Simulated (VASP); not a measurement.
# DyBe (Cmcm) in VASP: a series of runs, part 2 of 2

VASP 6.6.1. The steps go on from the part before.

## (4) Single point, PBE (18.85 Å³/atom)

This run uses another cell than the first one, of 18.85 Å³/atom.

The input, INCAR:

```
SYSTEM = DyBe
  PREC = Accurate
  ENCUT = 600
  EDIFF = 1E-6
  ISMEAR = 0
  SIGMA = 0.1
  LREAL = .False.
  LASPH = .True.
  NELM = 200
  ALGO = Normal
  ISIF = 2
  LWAVE = .False.
  LCHARG = .False.
  GGA = PE
  NBANDS = 19
  GGA_COMPAT = .False.
  LMAXMIX = 6
```

The input, KPOINTS:

```
regular mesh
0
Gamma
  10 10 10
  0 0 0
```

The input, POSCAR:

```
DyBe
1.0
    2.3339938694     -4.0467566246      0.0000000000
    2.3339938694      4.0467566246      0.0000000000
    0.0000000000      0.0000000000      3.9914098419
Dy Be
2 2
Direct
    0.1665483723      0.8334516277      0.7500000000
    0.8334516277      0.1665483723      0.2500000000
    0.4996975833      0.5003024167      0.7500000000
    0.5003024167      0.4996975833      0.2500000000
```

Potentials or basis: VASP PAW PBE potentials, release 64 (Dy_3, Be), 4f in core.

Command:

```console
cat potpaw_PBE.64/Dy_3/POTCAR potpaw_PBE.64/Be/POTCAR > POTCAR
mpirun -np 1 vasp_std > vasp.out
```

OUTCAR:

```text
SYSTEM = DyBe
   PREC = Accurate
   ENCUT = 600
   EDIFF = 1E-6
   ISMEAR = 0
   LREAL = .False.
   LASPH = .True.
   NELM = 200
   ISIF = 2
   GGA = PE

 ion  position               nearest neighbor table
   1  0.167  0.833  0.750-   3 2.70   3 2.70   3 2.70   2 3.35   2 3.35   2 3.35   2 3.35   2 3.35
                             2 3.35
   2  0.833  0.167  0.250-   4 2.70   4 2.70   4 2.70   1 3.35   1 3.35   1 3.35   1 3.35   1 3.35
                             1 3.35
   3  0.500  0.500  0.750-   4 2.00   4 2.00   1 2.70   1 2.70   1 2.70
   4  0.500  0.500  0.250-   3 2.00   3 2.00   2 2.70   2 2.70   2 2.70

  LATTYP: Found a base centered orthorhombic cell.
 ALAT       =     4.6679877388
 B/A-ratio  =     1.7338334422
 C/A-ratio  =     0.8550600527

  Lattice vectors:

 A1 = (   2.3339938694,  -4.0467566246,   0.0000000000)
 A2 = (   2.3339938694,   4.0467566246,   0.0000000000)
 A3 = (   0.0000000000,   0.0000000000,   3.9914098419)

Analysis of symmetry for initial positions (statically):
=====================================================================
 Subroutine PRICEL returns:
 Original cell was already a primitive cell.

 Routine SETGRP: Setting up the symmetry group for a
 base centered orthorhombic supercell.

 Subroutine GETGRP returns: Found  8 space group operations
 (whereof  4 operations were pure point group operations)
 out of a pool of  8 trial point group operations.

The static configuration has the point symmetry C_2h.
 The point group associated with its full space group is D_2h.

Analysis of symmetry for dynamics (positions and initial velocities):
=====================================================================
 Subroutine PRICEL returns:
 Original cell was already a primitive cell.

 Routine SETGRP: Setting up the symmetry group for a
 base centered orthorhombic supercell.

 Subroutine GETGRP returns: Found  8 space group operations
 (whereof  4 operations were pure point group operations)
 out of a pool of  8 trial point group operations.

The dynamic configuration has the point symmetry C_2h.
 The point group associated with its full space group is D_2h.

 Subroutine INISYM returns: Found  8 space group operations
 (whereof  4 operations are pure point group operations),
 and found     1 'primitive' translations

----------------------------------------------------------------------------------------

                                     Primitive cell

  volume of cell :      75.3986

  direct lattice vectors                    reciprocal lattice vectors
     2.333993869 -4.046756625  0.000000000     0.214225070 -0.123555738  0.000000000
     2.333993869  4.046756625  0.000000000     0.214225070  0.123555738  0.000000000
     0.000000000  0.000000000  3.991409842     0.000000000  0.000000000  0.250538040

  length of vectors
     4.671591438  4.671591438  3.991409842     0.247302246  0.247302246  0.250538040

  position of ions in fractional coordinates (direct lattice)
     0.166548372  0.833451628  0.750000000
     0.833451628  0.166548372  0.250000000
     0.499697583  0.500302417  0.750000000
     0.500302417  0.499697583  0.250000000

  ion indices of the primitive-cell ions
   primitive index   ion index
                 1           1
                 2           2
                 3           3
                 4           4

[... 31 lines left out ...]
  0.300000  0.000000  0.000000      4.000000
  0.400000  0.000000  0.000000      4.000000
  0.500000  0.000000  0.000000      2.000000
[... 16 lines left out ...]
  0.300000  0.300000  0.000000      2.000000
  0.400000  0.300000  0.000000      4.000000
 [... further k-points ...]
   k-points           NKPTS =    186   k-points in BZ     NKDIM =    186   number of bands    NBANDS=     19
   number of dos      NEDOS =    301   number of ions     NIONS =      4
   total plane-waves  NPLWV =  51200
   dimension x,y,z NGX =    40 NGY =   40 NGZ =   32
   dimension x,y,z NGXF=    80 NGYF=   80 NGZF=   64
   ions per type =               2   2
   NGX,Y,Z   is equivalent  to a cutoff of  14.23, 14.23, 13.33 a.u.
   NGXF,Y,Z  is equivalent  to a cutoff of  28.47, 28.47, 26.66 a.u.
 SYSTEM =  DyBe
   PREC   = accura    normal or accurate (medium, high low for compatibility)
   ISTART =      0    job   : 0-new  1-cont  2-samecut
   ICHARG =      2    charge: 1-file 2-atom 10-const
   ISPIN  =      1    spin polarized calculation?
   LNONCOLLINEAR =      F non collinear calculations
   LSORBIT =      F    spin-orbit coupling
   LASPH  =      T    aspherical Exc in radial PAW
   ENCUT  =  600.0 eV  44.10 Ry    6.64 a.u.   9.33  9.33  7.97*2*pi/ulx,y,z
   NELM   =    200;   NELMIN=  2; NELMDL= -5     # of ELM steps
   EDIFF  = 0.1E-05   stopping-criterion for ELM
   LREAL  =      F    real-space projection
   EDIFFG = 0.1E-04   stopping-criterion for IOM
   NSW    =      0    number of steps for IOM
   IBRION =     -1    ionic relax: 0-MD 1-quasi-New 2-CG
   NFREE  =      0    steps in history (QN), initial steepest desc. (CG)
   ISIF   =      2    stress and relaxation
   ISYM   =      2    0-nonsym 1-usesym 2-fastsym
   POTIM  = 0.5000    time-step for ionic-motion
   TEBEG  =    0.0;   TEEND  =   0.0 temperature during run
   PSTRESS=    0.0 pullay stress
   NELECT =      22.0000    total number of electrons
   NUPDOWN=      -1.0000    fix difference up-down
   EMIN   =  10.00;   EMAX   =-10.00  energy-range for DOS
   EFERMI =   0.00;   METHOD = LEGACY
   ISMEAR =     0;   SIGMA  =   0.10  broadening in eV -4-tet -1-fermi 0-gaus
   EFERMI_NEDOS =   21; number of points for ismear=-14 and -15
   IALGO  =     38    algorithm
   IMIX   =      4    mixing-type and parameters
     AMIX     =   0.40;   BMIX     =  1.00
     AMIX_MAG =   1.60;   BMIX_MAG =  1.00
  volume/ion in A,a.u.               =      18.85       127.20
  Fermi-wavevector in a.u.,A,eV,Ry     =   1.085829  2.051919 16.041598  1.179024
  Thomas-Fermi vector in A             =   2.221951
   LORBIT       =      0    0 simple, 1 ext, 2 COOP (PROOUT), +10 PAW based schemes
   GGA     = PE    functional components
   LHFCALC =     F    Hartree Fock is set to
   AEXX    =    0.0000 exact exchange contribution
   IVDW    =     0    specifies the selected vdW correction
   LEPSILON=     F    determine dielectric tensor
   LRPA    =     F    only Hartree local field effects (RPA)
 non-spin polarized calculation
 Gauss-broadening in eV      SIGMA  =   0.10
  energy-cutoff  :      600.00
  volume of cell :       75.40
 maximum number of plane-waves:      2548
 NGX is ok and might be reduce to    40

 number of electron      22.0000000 magnetization

 Free energy of the ion-electron system (eV)
  ---------------------------------------------------
  ext. energy  EPLUGINS =         0.00000000
  ---------------------------------------------------
  free energy    TOTEN  =       -16.53619704 eV

  energy without entropy =      -16.52882352  energy(sigma->0) =      -16.53251028

 E-fermi :   3.6891     XC(G=0): -10.2369

 val. band max:        3.6707137438   @ k =  -0.1000   0.1000   0.2000
 cond. band min:       3.6998122271   @ k =   0.0000   0.0000   0.1000
 fundamental gap:      0.0290984833
 Fermi energy:         3.6891116518

 k-point     1 :       0.0000    0.0000    0.0000
  band No.  band energies     occupation
      1     -19.4423      2.00000
      2     -19.4404      2.00000
      3     -19.4084      2.00000
      4     -19.0189      2.00000
      5     -19.0186      2.00000
      6     -18.9149      2.00000
[... 505 lines left out ...]
      6     -18.9272      2.00000
[... 11 lines left out ...]
     18       7.6077      0.00000
     19       7.6957      0.00000

 [... further k-points ...]

------------------------ aborting loop because EDIFF is reached ----------------------------------------

  FORCE on cell =-STRESS in cart. coord.  units (eV):
  Direction    XX          YY          ZZ          XY          YZ          ZX
  --------------------------------------------------------------------------------------
  -------------------------------------------------------------------------------------
  Total        1.0686799      1.0722225      1.0885703      0.0000000      0.0000000      0.0000000
  in kB       22.7088472     22.7841260     23.1315077      0.0000000      0.0000000      0.0000000
  external PRESSURE =      22.8748270 kB  Pullay stress =       0.0000000 kB

 VOLUME and BASIS-vectors are now :
 -----------------------------------------------------------------------------
  energy-cutoff  :      600.00
  volume of cell :       75.40
      direct lattice vectors                 reciprocal lattice vectors
     2.333993869 -4.046756625  0.000000000     0.214225070 -0.123555738  0.000000000
     2.333993869  4.046756625  0.000000000     0.214225070  0.123555738  0.000000000
     0.000000000  0.000000000  3.991409842     0.000000000  0.000000000  0.250538040

 POSITION                                       TOTAL-FORCE (eV/Angst)
 -----------------------------------------------------------------------------------
      2.33399      2.69880      2.99356         0.000000     -0.001944      0.000000
      2.33399     -2.69880      0.99785         0.000000      0.001944     -0.000000
      2.33399      0.00245      2.99356         0.000000     -0.001467      0.000000
      2.33399     -0.00245      0.99785         0.000000      0.001467      0.000000
 -----------------------------------------------------------------------------------
    total drift:                                0.000000      0.000000      0.000000

  FREE ENERGIE OF THE ION-ELECTRON SYSTEM (eV)
  ---------------------------------------------------
  free  energy   TOTEN  =       -16.5361970417 eV

  energy  without entropy=      -16.5288235232  energy(sigma->0) =      -16.53251028
```

Run time: 2 min. Hardware: 1 thread of Intel Xeon 6975P-C (Granite Rapids), shared host; peak memory 0.45 GiB.

What came out:

```
Free energy            : -16.5362 eV
Pressure               : 2.3 GPa
Band gap on the k mesh : zero (bands 11 and 12 overlap by 1.72 eV)
```

Caveat: spin-orbit coupling is left out, which moves the levels of the heavy elements; the 4f electrons are frozen in the core, so they carry no moment and show no levels. Spin polarisation is off, so any magnetic state and its effect on volume and gap are missing.

## (5) Overview

```tsv
cell	gap on the mesh (eV)	pressure (GPa)
a = 4.570, b = 4.570, c = 3.912 Å, angles 90.0, 90.0, 120.0°, 4 atoms, atomic positions A	none	7.3
a = 4.622, b = 4.622, c = 3.952 Å, angles 90.0, 90.0, 120.0°, 4 atoms, atomic positions B	none	4.6
a = 4.672, b = 4.672, c = 3.991 Å, angles 90.0, 90.0, 120.1°, 4 atoms, atomic positions C	none	2.3
```

Alike in all rows: task single point; level PBE; potentials or basis VASP PAW PBE potentials, release 64 (Dy_3, Be), 4f in core; no spin polarisation; k mesh 10 × 10 × 10; cutoff (eV) 600; smearing gaussian 0.1 eV.

Caveats: spin-orbit coupling is left out, which moves the levels of the heavy elements; the 4f electrons are frozen in the core, so they carry no moment and show no levels; the cell stands under pressure (at least some runs).

Absolute energies hang on the potentials; compare differences alone.

The gap in the log of VASP goes by the Fermi energy; the results here count the filled bands.